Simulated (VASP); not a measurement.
# Rh (P1) in VASP: single point with LDA

Aim: the single point of Rh with LDA.

All numbers are computed with VASP 6.6.1; they aren't measurements. Logs are shortened: lines on timing, memory, paths and dates and some standing lists are left out, and cuts for length are marked.

## Step 1: The cell of the first run

The typed cell holds 8 atoms: a = 5.203 Å, b = 5.203 Å, c = 5.462 Å, α = 105.22°, β = 105.22°, γ = 116.68°.

## Step 2: Single point, LDA (atoms moved at random)

INCAR reads:

```
PREC = Accurate ; ENCUT = 520
EDIFF = 1E-6 ; ISMEAR = 0
SIGMA = 0.15 ; LREAL = F
LASPH = T ; NELM = 60
ALGO = Fast ; ISIF = 2
LWAVE = F ; LCHARG = F
GGA = CA ; NBANDS = 70
```

KPOINTS reads:

```
regular mesh
0
Gamma
  6 6 6
```

POSCAR reads:

```
Rh
1.0
    2.7309790422      0.0000000000     -4.4284890000
    2.7309790422      0.0000000000      4.4284890000
   -2.7309790422     -4.7301944555      0.0000000000
Rh
8
Direct
    0.8142050099      0.5517165371      0.3403774301
    0.3902136974      0.0537748809      0.3876553336
    0.7164143053      0.4989946817      0.7878743240
    0.2701341321      0.0703084958      0.8087023869
    0.7168069374      0.9861893895      0.1250610836
    0.2031604623      0.4939125819      0.1714597664
    0.6695843198      0.8741909991      0.6464119630
    0.2194811359      0.4709124342      0.7324577124
```

Potentials or basis: VASP PAW LDA potentials, release 64 (Rh_pv).

On the command line:

```console
cat potpaw_LDA.64/Rh_pv/POTCAR > POTCAR
mpirun -np 1 vasp_std > vasp.out
```

OUTCAR:

```text
PREC = Accurate
   ENCUT = 520
   EDIFF = 1E-6
   ISMEAR = 0
   LREAL = F
   LASPH = T
   NELM = 60
   ISIF = 2
   GGA = CA

 ion  position               nearest neighbor table
   1  0.814  0.552  0.340-   6 2.53   7 2.55   5 2.61   4 2.63   2 2.68   3 2.68   3 2.84   2 2.84
                             8 2.85   4 2.87   6 2.92   5 2.98
   2  0.390  0.054  0.388-   3 2.21   7 2.41   6 2.42   4 2.53   5 2.57   1 2.68   1 2.84   8 3.08
                             4 3.09   6 3.23   5 3.23   3 3.36
   3  0.716  0.499  0.788-   2 2.21   7 2.36   4 2.45   8 2.45   1 2.68   5 2.71   8 2.77   1 2.84
                             6 2.85   7 3.02   4 3.02   2 3.36
   4  0.270  0.070  0.809-   8 2.34   3 2.45   2 2.53   7 2.61   1 2.63   6 2.77   5 2.79   1 2.87
                             8 2.91   7 2.92   3 3.02   2 3.09
   5  0.717  0.986  0.125-   7 2.44   8 2.51   2 2.57   6 2.60   1 2.61   3 2.71   4 2.79   6 2.88
                             1 2.98   8 3.06   7 3.10   2 3.23
   6  0.203  0.494  0.171-   8 2.40   2 2.42   7 2.49   1 2.53   5 2.60   4 2.77   3 2.85   5 2.88
                             1 2.92   7 3.04   8 3.08   2 3.23
   7  0.670  0.874  0.646-   3 2.36   2 2.41   5 2.44   6 2.49   1 2.55   8 2.61   4 2.61   4 2.92
                             8 2.93   3 3.02   6 3.04   5 3.10
   8  0.219  0.471  0.732-   4 2.34   6 2.40   3 2.45   5 2.51   7 2.61   3 2.77   1 2.85   4 2.91
                             7 2.93   5 3.06   6 3.08   2 3.08

  LATTYP: Found a face centered orthorhombic cell.
 ALAT       =     5.4619580844
 B/A-ratio  =     1.6215756077
 C/A-ratio  =     1.7320508076

  Lattice vectors:

 A1 = (   0.0000000000,  -4.7301944555,   4.4284890000)
 A2 = (   2.7309790422,  -4.7301944555,   0.0000000000)
 A3 = (   2.7309790422,   0.0000000000,   4.4284890000)

Analysis of symmetry for initial positions (statically):
=====================================================================
 Subroutine PRICEL returns:
 Original cell was already a primitive cell.

 Routine SETGRP: Setting up the symmetry group for a
 face centered orthorhombic supercell.

 Subroutine GETGRP returns: Found  1 space group operations
 (whereof  1 operations were pure point group operations)
 out of a pool of  8 trial point group operations.

The static configuration has the point symmetry C_1 .

Analysis of symmetry for dynamics (positions and initial velocities):
=====================================================================
 Subroutine PRICEL returns:
 Original cell was already a primitive cell.

 Routine SETGRP: Setting up the symmetry group for a
 face centered orthorhombic supercell.

 Subroutine GETGRP returns: Found  1 space group operations
 (whereof  1 operations were pure point group operations)
 out of a pool of  8 trial point group operations.

The dynamic configuration has the point symmetry C_1 .

 Subroutine INISYM returns: Found  1 space group operations
 (whereof  1 operations are pure point group operations),
 and found     1 'primitive' translations

----------------------------------------------------------------------------------------

                                     Primitive cell

  volume of cell :     114.4150

  direct lattice vectors                    reciprocal lattice vectors
     2.730979042  0.000000000 -4.428489000     0.183084525 -0.105703900 -0.112905327
     2.730979042  0.000000000  4.428489000     0.183084525 -0.105703900  0.112905327
    -2.730979042 -4.730194456  0.000000000     0.000000000 -0.211407799  0.000000000

  length of vectors
     5.202860881  5.202860881  5.461958084     0.239668251  0.239668251  0.211407799

  position of ions in fractional coordinates (direct lattice)
     0.814205010  0.551716537  0.340377430
     0.390213697  0.053774881  0.387655334
     0.716414305  0.498994682  0.787874324
     0.270134132  0.070308496  0.808702387
     0.716806937  0.986189389  0.125061084
     0.203160462  0.493912582  0.171459766
     0.669584320  0.874190999  0.646411963
     0.219481136  0.470912434  0.732457712

  ion indices of the primitive-cell ions
   primitive index   ion index
                 1           1
                 2           2
                 3           3
                 4           4
                 5           5
                 6           6
                 7           7
                 8           8

----------------------------------------------------------------------------------------

 KPOINTS: regular mesh

Automatic generation of k-mesh.
 Grid dimensions read from file:
 generate k-points for:    6    6    6

 Generating k-lattice:

  Cartesian coordinates                     Fractional coordinates (reciprocal lattice)
     0.030514087 -0.017617317 -0.018817555     0.166666667 -0.000000000  0.000000000
     0.030514087 -0.017617317  0.018817555    -0.000000000  0.166666667  0.000000000
     0.000000000 -0.035234633  0.000000000     0.000000000  0.000000000  0.166666667

  Length of vectors
     0.039944708  0.039944708  0.035234633

  Shift w.r.t. Gamma in fractional coordinates (k-lattice)
     0.000000000  0.000000000  0.000000000

 Subroutine IBZKPT returns following result:
 ===========================================

 Found    112 irreducible k-points:

 Following reciprocal coordinates:
            Coordinates               Weight
  0.000000  0.000000  0.000000      1.000000
  0.166667 -0.000000  0.000000      2.000000
 -0.000000  0.166667 -0.166667      2.000000
  0.000000 -0.166667 -0.000000      2.000000
 -0.166667  0.000000  0.166667      2.000000
  0.333333 -0.000000  0.000000      2.000000
[... 16 lines left out ...]
  0.500000 -0.166667 -0.333333      2.000000
 -0.333333  0.166667 -0.000000      2.000000
 [... further k-points ...]
   k-points           NKPTS =    112   k-points in BZ     NKDIM =    112   number of bands    NBANDS=     70
   number of dos      NEDOS =    301   number of ions     NIONS =      8
   total plane-waves  NPLWV =  67200
   dimension x,y,z NGX =    40 NGY =   40 NGZ =   42
   dimension x,y,z NGXF=    80 NGYF=   80 NGZF=   84
   ions per type =               8
   NGX,Y,Z   is equivalent  to a cutoff of  12.78, 12.78, 12.78 a.u.
   NGXF,Y,Z  is equivalent  to a cutoff of  25.56, 25.56, 25.57 a.u.
 SYSTEM =  unknown system
   PREC   = accura    normal or accurate (medium, high low for compatibility)
   ISTART =      0    job   : 0-new  1-cont  2-samecut
   ICHARG =      2    charge: 1-file 2-atom 10-const
   ISPIN  =      1    spin polarized calculation?
   LNONCOLLINEAR =      F non collinear calculations
   LSORBIT =      F    spin-orbit coupling
   LASPH  =      T    aspherical Exc in radial PAW
   ENCUT  =  520.0 eV  38.22 Ry    6.18 a.u.   9.67  9.67 10.16*2*pi/ulx,y,z
   NELM   =     60;   NELMIN=  2; NELMDL= -5     # of ELM steps
   EDIFF  = 0.1E-05   stopping-criterion for ELM
   LREAL  =      F    real-space projection
[... 7 lines left out ...]
   TEBEG  =    0.0;   TEEND  =   0.0 temperature during run
   PSTRESS=    0.0 pullay stress
   NELECT =     120.0000    total number of electrons
   NUPDOWN=      -1.0000    fix difference up-down
   EMIN   =  10.00;   EMAX   =-10.00  energy-range for DOS
   EFERMI =   0.00;   METHOD = LEGACY
   ISMEAR =     0;   SIGMA  =   0.15  broadening in eV -4-tet -1-fermi 0-gaus
   EFERMI_NEDOS =   21; number of points for ismear=-14 and -15
   IALGO  =     68    algorithm
   IMIX   =      4    mixing-type and parameters
     AMIX     =   0.40;   BMIX     =  1.00
     AMIX_MAG =   1.60;   BMIX_MAG =  1.00
  volume/ion in A,a.u.               =      14.30        96.51
  Fermi-wavevector in a.u.,A,eV,Ry     =   1.663314  3.143208 37.642066  2.766614
  Thomas-Fermi vector in A             =   2.750053
   LORBIT       =      0    0 simple, 1 ext, 2 COOP (PROOUT), +10 PAW based schemes
   GGA     = CA    functional components
   LHFCALC =     F    Hartree Fock is set to
   AEXX    =    0.0000 exact exchange contribution
   IVDW    =     0    specifies the selected vdW correction
   LEPSILON=     F    determine dielectric tensor
   LRPA    =     F    only Hartree local field effects (RPA)
 non-spin polarized calculation
 RMM-DIIS sequential band-by-band and
 Gauss-broadening in eV      SIGMA  =   0.15
  energy-cutoff  :      520.00
  volume of cell :      114.41
 maximum number of plane-waves:      3103
   NGX = 19   NGY = 19   NGZ = 21

 number of electron     120.0000007 magnetization

 Free energy of the ion-electron system (eV)
  ---------------------------------------------------
  ext. energy  EPLUGINS =         0.00000000
  ---------------------------------------------------
  free energy    TOTEN  =       -64.81239621 eV

  energy without entropy =      -64.65669886  energy(sigma->0) =      -64.73454754

 E-fermi :  11.1927     XC(G=0): -14.0016

 val. band max:       11.1922691066   @ k =  -0.3333  -0.1667   0.3333
 cond. band min:      11.1981585427   @ k =   0.3333   0.3333   0.3333
 fundamental gap:      0.0058894361
 Fermi energy:        11.1927231697

 k-point     1 :       0.0000    0.0000    0.0000
  band No.  band energies     occupation
      1     -36.4502      2.00000
      2     -36.2174      2.00000
      3     -36.0121      2.00000
      4     -35.9794      2.00000
      5     -35.8570      2.00000
      6     -35.7057      2.00000
[... 62 lines left out ...]
     69      14.2232      0.00000
     70      14.3351      0.00000

 k-point     2 :       0.1667   -0.0000    0.0000
  band No.  band energies     occupation
      1     -36.4429      2.00000
      2     -36.2110      2.00000
      3     -35.9976      2.00000
      4     -35.9536      2.00000
      5     -35.8438      2.00000
      6     -35.6848      2.00000
[... 62 lines left out ...]
     69      14.0726      0.00000
     70      14.4028      0.00000

 k-point     3 :      -0.0000    0.1667   -0.1667
  band No.  band energies     occupation
      1     -36.4437      2.00000
      2     -36.1957      2.00000
      3     -35.9961      2.00000
      4     -35.9611      2.00000
      5     -35.8359      2.00000
      6     -35.6925      2.00000
[... 1522 lines left out ...]
     69      14.4172      0.00000
     70      16.3431      0.00000

 k-point    24 :      -0.3333    0.1667   -0.0000
  band No.  band energies     occupation
      1     -36.4433      2.00000
      2     -36.1869      2.00000
      3     -35.9904      2.00000
      4     -35.9022      2.00000
      5     -35.8246      2.00000
      6     -35.6877      2.00000
[... 62 lines left out ...]
     69      14.0147      0.00000
     70      15.9178      0.00000

 [... further k-points ...]

------------------------ aborting loop because EDIFF is reached ----------------------------------------

  FORCE on cell =-STRESS in cart. coord.  units (eV):
  Direction    XX          YY          ZZ          XY          YZ          ZX
  --------------------------------------------------------------------------------------
  -------------------------------------------------------------------------------------
  Total        3.2818597      6.6899394      5.0984804     -0.5968425     -2.4118001      3.8218369
  in kB       45.9565761     93.6806383     71.3950997     -8.3577123    -33.7729472     53.5179905
  external PRESSURE =      70.3441047 kB  Pullay stress =       0.0000000 kB

 VOLUME and BASIS-vectors are now :
 -----------------------------------------------------------------------------
  energy-cutoff  :      520.00
  volume of cell :      114.41
      direct lattice vectors                 reciprocal lattice vectors
     2.730979042  0.000000000 -4.428489000     0.183084525 -0.105703900 -0.112905327
     2.730979042  0.000000000  4.428489000     0.183084525 -0.105703900  0.112905327
    -2.730979042 -4.730194456  0.000000000     0.000000000 -0.211407799  0.000000000

 POSITION                                       TOTAL-FORCE (eV/Angst)
 -----------------------------------------------------------------------------------
      2.80074     -1.61005     -1.16243        -0.097844      0.620292      0.298182
      0.15384     -1.83369     -1.48992        -1.070348      4.934371      2.299481
      1.16759     -3.72680     -0.96284         3.180358     -5.087251     -2.392323
     -1.27881     -3.82532     -0.88493        -2.976298     -1.888333     -2.222807
      4.30931     -0.59156      1.19296        -0.369915     -1.757054     -0.410631
      1.43544     -0.81104      1.28759        -1.463430      0.040317     -1.595066
      2.45068     -3.05765      0.90610         2.181378     -0.103225      1.037777
     -0.11488     -3.46467      1.11346         0.616099      3.240882      2.985386
 -----------------------------------------------------------------------------------
    total drift:                               -0.000270     -0.000019      0.000235

  FREE ENERGIE OF THE ION-ELECTRON SYSTEM (eV)
  ---------------------------------------------------
  free  energy   TOTEN  =       -64.8123962093 eV

  energy  without entropy=      -64.6566988625  energy(sigma->0) =      -64.73454754
```

Run time: 21 min. Hardware: 1 thread of Intel Xeon 8259CL, shared host; peak memory 0.61 GiB.

Results:

```yaml
Free_energy: -64.8124 eV
Pressure: 7.0 GPa
Largest_force: 6.459 eV/Å
Band_gap_on_the_k_mesh: zero (bands 60 and 61 overlap by 0.44 eV)
```

Forces in eV/Å, atoms in the order of the input:
```
Rh  -0.098  0.620  0.298
Rh  -1.070  4.934  2.299
Rh   3.180 -5.087 -2.392
Rh  -2.976 -1.888 -2.223
Rh  -0.370 -1.757 -0.411
Rh  -1.463  0.040 -1.595
Rh   2.181 -0.103  1.038
Rh   0.616  3.241  2.985
```

Stress tensor (GPa, compression positive):
```
 4.60 -0.84  5.35
-0.84  9.37 -3.38
 5.35 -3.38  7.14
```

Caveat: the cell differs from its parent crystal (atoms moved at random); the cell stands under pressure; forces of over 1 eV/Å act on the atoms, so gaps and moduli don't describe the material at rest.
